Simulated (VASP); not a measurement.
# Sc2GaP3 (P-6m2) in VASP: relaxation of cell and atoms with PBE

Aim: the relaxation of cell and atoms of Sc2GaP3 with PBE.

All numbers are computed with VASP 6.6.1; they aren't measurements. Logs are shortened: lines on timing, memory, paths and dates and some standing lists are left out, and cuts for length are marked.

## (1) The cell of the first run

Symmetry: P-6m2, No. 187, hexagonal system. The conventional cell has a = 4.124 Å, b = 4.124 Å, c = 7.110 Å, α = 90.00°, β = 90.00°, γ = 120.00°. Sc (site symmetry 3m) has 9 P at 2.86 to 3.09 Å and 3 Ga at 3.09 Å and 8 Sc at 3.17 to 4.12 Å within 4.2 Å. Within 3.1 Å of Ga (site symmetry -6m2) lie 3 P at 2.38 Å and 6 Sc at 3.09 Å. P (site symmetry -6m2) has 3 P at 2.38 Å and 6 Sc at 2.86 Å within 3.1 Å. P (site symmetry -6m2) has 3 Ga at 2.38 Å and 6 Sc at 3.09 Å within 3.1 Å. Within 3.1 Å of P (site symmetry -6m2) lie 3 P at 2.38 Å and 6 Sc at 2.86 Å.

The cell was generated, and may not be a known phase.

## (2) Relaxation of cell and atoms, PBE

INCAR reads:

```
PREC = Accurate
ENCUT = 600
EDIFF = 1E-6
ISMEAR = 0
SIGMA = 0.1
LREAL = False
LASPH = True
NELM = 60
ALGO = Normal
ISIF = 3
LWAVE = False
LCHARG = False
GGA = PE
IBRION = 2
NSW = 100
EDIFFG = -0.01
```

KPOINTS reads:

```
Automatic mesh
0
Gamma
  12 12 6
```

POSCAR reads:

```
Sc2GaP3
1.0
    4.1242742276      0.0000000000      0.0000000000
   -2.0621371138      3.5717262533      0.0000000000
    0.0000000000      0.0000000000      7.1100474271
Sc Ga P
2 1 3
Direct
    0.3333333333      0.6666666667      0.2767429213
    0.3333333333      0.6666666667      0.7232570787
    0.6666666667      0.3333333333      0.0000000000
    0.6666666667      0.3333333333      0.5000000000
    0.0000000000      0.0000000000      0.0000000000
    0.0000000000      0.0000000000      0.5000000000
```

Potentials or basis: VASP PAW PBE potentials, release 64 (Sc_sv, Ga_d, P).

Launch:

```bash
$ cat potpaw_PBE.64/Sc_sv/POTCAR potpaw_PBE.64/Ga_d/POTCAR potpaw_PBE.64/P/POTCAR > POTCAR
$ mpirun -np 1 vasp_std > vasp.out
```

OUTCAR:

```text
PREC = Accurate
   ENCUT = 600
   EDIFF = 1E-6
   ISMEAR = 0
   LREAL = False
   LASPH = True
   NELM = 60
   ISIF = 3
   GGA = PE
   IBRION = 2
   NSW = 100
   EDIFFG = -0.01

 ion  position               nearest neighbor table
   1  0.333  0.667  0.277-   6 2.86   4 2.86   4 2.86   6 2.86   6 2.86   4 2.86   3 3.09   5 3.09
                             3 3.09   5 3.09   5 3.09   3 3.09   2 3.17
   2  0.333  0.667  0.723-   6 2.86   4 2.86   4 2.86   6 2.86   6 2.86   4 2.86   3 3.09   5 3.09
                             3 3.09   5 3.09   5 3.09   3 3.09   1 3.17
   3  0.667  0.333  0.000-   5 2.38   5 2.38   5 2.38   2 3.09   1 3.09   2 3.09   1 3.09   1 3.09
                             2 3.09
   4  0.667  0.333  0.500-   6 2.38   6 2.38   6 2.38   2 2.86   1 2.86   2 2.86   1 2.86   1 2.86
                             2 2.86
   5  0.000  0.000  0.000-   3 2.38   3 2.38   3 2.38   1 3.09   2 3.09   1 3.09   2 3.09   1 3.09
                             2 3.09
   6  0.000  0.000  0.500-   4 2.38   4 2.38   4 2.38   1 2.86   2 2.86   1 2.86   2 2.86   1 2.86
                             2 2.86

  LATTYP: Found a hexagonal cell.
 ALAT       =     4.1242742276
 C/A-ratio  =     1.7239511814

  Lattice vectors:

 A1 = (   4.1242742276,   0.0000000000,   0.0000000000)
 A2 = (  -2.0621371138,   3.5717262533,   0.0000000000)
 A3 = (   0.0000000000,   0.0000000000,   7.1100474271)

Analysis of symmetry for initial positions (statically):
=====================================================================
 Subroutine PRICEL returns:
 Original cell was already a primitive cell.

 Routine SETGRP: Setting up the symmetry group for a
 hexagonal supercell.

 Subroutine GETGRP returns: Found 12 space group operations
 (whereof 12 operations were pure point group operations)
 out of a pool of 24 trial point group operations.

The static configuration has the point symmetry D_3h.

Analysis of symmetry for dynamics (positions and initial velocities):
=====================================================================
 Subroutine PRICEL returns:
 Original cell was already a primitive cell.

 Routine SETGRP: Setting up the symmetry group for a
 hexagonal supercell.

 Subroutine GETGRP returns: Found 12 space group operations
 (whereof 12 operations were pure point group operations)
 out of a pool of 24 trial point group operations.

The dynamic configuration has the point symmetry D_3h.

 Subroutine INISYM returns: Found 12 space group operations
 (whereof 12 operations are pure point group operations),
 and found     1 'primitive' translations

----------------------------------------------------------------------------------------

                                     Primitive cell

  volume of cell :     104.7365

  direct lattice vectors                    reciprocal lattice vectors
     4.124274228  0.000000000  0.000000000     0.242466903  0.139988332  0.000000000
    -2.062137114  3.571726253  0.000000000     0.000000000  0.279976664  0.000000000
     0.000000000  0.000000000  7.110047427     0.000000000  0.000000000  0.140646038

  length of vectors
     4.124274228  4.124274228  7.110047427     0.279976664  0.279976664  0.140646038

  position of ions in fractional coordinates (direct lattice)
     0.333333333  0.666666667  0.276742921
     0.333333333  0.666666667  0.723257079
     0.666666667  0.333333333  0.000000000
     0.666666667  0.333333333  0.500000000
     0.000000000  0.000000000  0.000000000
     0.000000000  0.000000000  0.500000000

  ion indices of the primitive-cell ions
   primitive index   ion index
                 1           1
                 2           2
                 3           3
                 4           4
                 5           5
                 6           6

----------------------------------------------------------------------------------------

 KPOINTS: Automatic mesh

Automatic generation of k-mesh.
 Grid dimensions read from file:
 generate k-points for:   12   12    6

 Generating k-lattice:

  Cartesian coordinates                     Fractional coordinates (reciprocal lattice)
     0.020205575  0.011665694  0.000000000     0.083333333  0.000000000  0.000000000
     0.000000000  0.023331389  0.000000000     0.000000000  0.083333333  0.000000000
     0.000000000  0.000000000  0.023441006     0.000000000  0.000000000  0.166666667

  Length of vectors
     0.023331389  0.023331389  0.023441006

  Shift w.r.t. Gamma in fractional coordinates (k-lattice)
     0.000000000  0.000000000  0.000000000

 Subroutine IBZKPT returns following result:
 ===========================================

 Found     76 irreducible k-points:

 Following reciprocal coordinates:
            Coordinates               Weight
  0.000000  0.000000  0.000000      1.000000
  0.083333  0.000000  0.000000      6.000000
  0.166667 -0.000000  0.000000      6.000000
  0.250000  0.000000  0.000000      6.000000
  0.333333 -0.000000  0.000000      6.000000
  0.416667  0.000000  0.000000      6.000000
[... 16 lines left out ...]
  0.250000  0.000000  0.166667     12.000000
  0.333333 -0.000000  0.166667     12.000000
 [... further k-points ...]
   k-points           NKPTS =     76   k-points in BZ     NKDIM =     76   number of bands    NBANDS=     30
   number of dos      NEDOS =    301   number of ions     NIONS =      6
   total plane-waves  NPLWV =  77760
   dimension x,y,z NGX =    36 NGY =   36 NGZ =   60
   dimension x,y,z NGXF=    72 NGYF=   72 NGZF=  120
   ions per type =               2   1   3
   NGX,Y,Z   is equivalent  to a cutoff of  14.51, 14.51, 14.03 a.u.
   NGXF,Y,Z  is equivalent  to a cutoff of  29.02, 29.02, 28.06 a.u.
 SYSTEM =  unknown system
   PREC   = accura    normal or accurate (medium, high low for compatibility)
   ISTART =      0    job   : 0-new  1-cont  2-samecut
   ICHARG =      2    charge: 1-file 2-atom 10-const
   ISPIN  =      1    spin polarized calculation?
   LNONCOLLINEAR =      F non collinear calculations
   LSORBIT =      F    spin-orbit coupling
   LASPH  =      T    aspherical Exc in radial PAW
   ENCUT  =  600.0 eV  44.10 Ry    6.64 a.u.   8.24  8.24 14.20*2*pi/ulx,y,z
   NELM   =     60;   NELMIN=  2; NELMDL= -5     # of ELM steps
   EDIFF  = 0.1E-05   stopping-criterion for ELM
   LREAL  =      F    real-space projection
   EDIFFG = -.1E-01   stopping-criterion for IOM
   NSW    =    100    number of steps for IOM
   IBRION =      2    ionic relax: 0-MD 1-quasi-New 2-CG
   NFREE  =      1    steps in history (QN), initial steepest desc. (CG)
   ISIF   =      3    stress and relaxation
   ISYM   =      2    0-nonsym 1-usesym 2-fastsym
   POTIM  = 0.5000    time-step for ionic-motion
   TEBEG  =    0.0;   TEEND  =   0.0 temperature during run
   PSTRESS=    0.0 pullay stress
   NELECT =      50.0000    total number of electrons
   NUPDOWN=      -1.0000    fix difference up-down
   EMIN   =  10.00;   EMAX   =-10.00  energy-range for DOS
   EFERMI =   0.00;   METHOD = LEGACY
   ISMEAR =     0;   SIGMA  =   0.10  broadening in eV -4-tet -1-fermi 0-gaus
   EFERMI_NEDOS =   21; number of points for ismear=-14 and -15
   IALGO  =     38    algorithm
   IMIX   =      4    mixing-type and parameters
     AMIX     =   0.40;   BMIX     =  1.00
     AMIX_MAG =   1.60;   BMIX_MAG =  1.00
  volume/ion in A,a.u.               =      17.46       117.80
  Fermi-wavevector in a.u.,A,eV,Ry     =   1.279476  2.417859 22.273533  1.637059
  Thomas-Fermi vector in A             =   2.411959
   LORBIT       =      0    0 simple, 1 ext, 2 COOP (PROOUT), +10 PAW based schemes
   GGA     = PE    functional components
   LHFCALC =     F    Hartree Fock is set to
   AEXX    =    0.0000 exact exchange contribution
   IVDW    =     0    specifies the selected vdW correction
   LEPSILON=     F    determine dielectric tensor
   LRPA    =     F    only Hartree local field effects (RPA)
 conjugate gradient relaxation of ions
 non-spin polarized calculation
 Gauss-broadening in eV      SIGMA  =   0.10
  energy-cutoff  :      600.00
  volume of cell :      104.74
 maximum number of plane-waves:      3534
 NGX is ok and might be reduce to    36

--------------------------------------- Ionic step        1  -------------------------------------------

 number of electron      49.9999995 magnetization

 Free energy of the ion-electron system (eV)
  ---------------------------------------------------
  ext. energy  EPLUGINS =         0.00000000
  ---------------------------------------------------
  free energy    TOTEN  =       -34.50158432 eV

  energy without entropy =      -34.49011267  energy(sigma->0) =      -34.49584850

------------------------ aborting loop because EDIFF is reached ----------------------------------------

  FORCE on cell =-STRESS in cart. coord.  units (eV):
  Direction    XX          YY          ZZ          XY          YZ          ZX
  --------------------------------------------------------------------------------------
  -------------------------------------------------------------------------------------
  Total        0.5951216      0.5951216      0.1181586      0.0000000     -0.0000000      0.0000000
  in kB        9.1037036      9.1037036      1.8074970      0.0000000     -0.0000000      0.0000000
  external PRESSURE =       6.6716347 kB  Pullay stress =       0.0000000 kB
[... 265 lines left out ...]
  energy  without entropy=      -34.4927214914  energy(sigma->0) =      -34.49837663

--------------------------------------- Ionic step        8  -------------------------------------------

 number of electron      49.9999992 magnetization

 Free energy of the ion-electron system (eV)
  ---------------------------------------------------
  ext. energy  EPLUGINS =         0.00000000
  ---------------------------------------------------
  free energy    TOTEN  =       -34.50406541 eV

  energy without entropy =      -34.49278828  energy(sigma->0) =      -34.49842684

 E-fermi :   7.2350     XC(G=0): -10.8567

 val. band max:        7.2295241887   @ k =   0.0000   0.0000   0.5000
 cond. band min:       7.2353511539   @ k =   0.3333   0.1667   0.1667
 fundamental gap:      0.0058269652
 Fermi energy:         7.2349854689

 k-point     1 :       0.0000    0.0000    0.0000
  band No.  band energies     occupation
      1     -42.9140      2.00000
      2     -42.8988      2.00000
      3     -21.6357      2.00000
      4     -21.5511      2.00000
      5     -21.5511      2.00000
      6     -21.5312      2.00000
[... 781 lines left out ...]
     29       8.7438      0.00000
     30       8.7998      0.00000

 [... further k-points ...]
[... 5 lines left out ...]
  --------------------------------------------------------------------------------------
  -------------------------------------------------------------------------------------
  Total        0.0236597      0.0236597      0.0093216     -0.0000000      0.0000000     -0.0000000
  in kB        0.3596361      0.3596361      0.1416926     -0.0000000      0.0000000     -0.0000000
  external PRESSURE =       0.2869883 kB  Pullay stress =       0.0000000 kB
[... 21 lines left out ...]
  FREE ENERGIE OF THE ION-ELECTRON SYSTEM (eV)
  ---------------------------------------------------
  free  energy   TOTEN  =       -34.5040654066 eV

  energy  without entropy=      -34.4927882782  energy(sigma->0) =      -34.49842684

 reached required accuracy - stopping structural energy minimisation
```

Run time: 36 min. Hardware: 1 thread of Intel Xeon 8259CL, shared host; peak memory 0.47 GiB.

What came out:

| Item | Value |
| --- | --- |
| Free energy | -34.5041 eV |
| Relaxed volume | 17.57 Å³/atom |
| Relaxed cell | a = 4.141 Å, b = 4.141 Å, c = 7.097 Å, α = 90.00°, β = 90.00°, γ = 120.00° |
| Space group after relaxing (to 0.1 Å) | P-6m2 (No. 187) |
| Energy gained by relaxing | 0.4 meV/atom |
| Ionic steps | 8 |
| Pressure after relaxing | 0.0 GPa |
| Band gap on the k mesh | zero (bands 25 and 26 overlap by 2.00 eV) |

Step by step:
| step | energy change (eV) | largest force (eV/Å) | pressure (GPa) | volume (Å³) |
| --- | --- | --- | --- | --- |
| 1 | 0.0000 | 0.0246 | 0.67 | 104.74 |
| 2 | -0.0020 | 0.0030 | -0.28 | 105.84 |
| 3 | -0.0022 | 0.0086 | -0.04 | 105.59 |
| 4 | -0.0022 | 0.0080 | -0.09 | 105.60 |
| 5 | -0.0024 | 0.0117 | -0.03 | 105.54 |
| 6 | -0.0024 | 0.0157 | -0.01 | 105.47 |
| 7 | -0.0024 | 0.0126 | 0.00 | 105.46 |
| 8 | -0.0025 | 0.0008 | 0.03 | 105.40 |

Final structure:
```xyz
6
Lattice="4.1412 0.0000 0.0000 -2.0706 3.5864 0.0000 0.0000 0.0000 7.0970" Properties=species:S:1:pos:R:3 pbc="T T T"
Sc    0.0000    2.3909    1.9587
Sc    0.0000    2.3909    5.1383
Ga    2.0706    1.1955    0.0000
P     2.0706    1.1955    3.5485
P     0.0000    0.0000    0.0000
P     0.0000    0.0000    3.5485
```
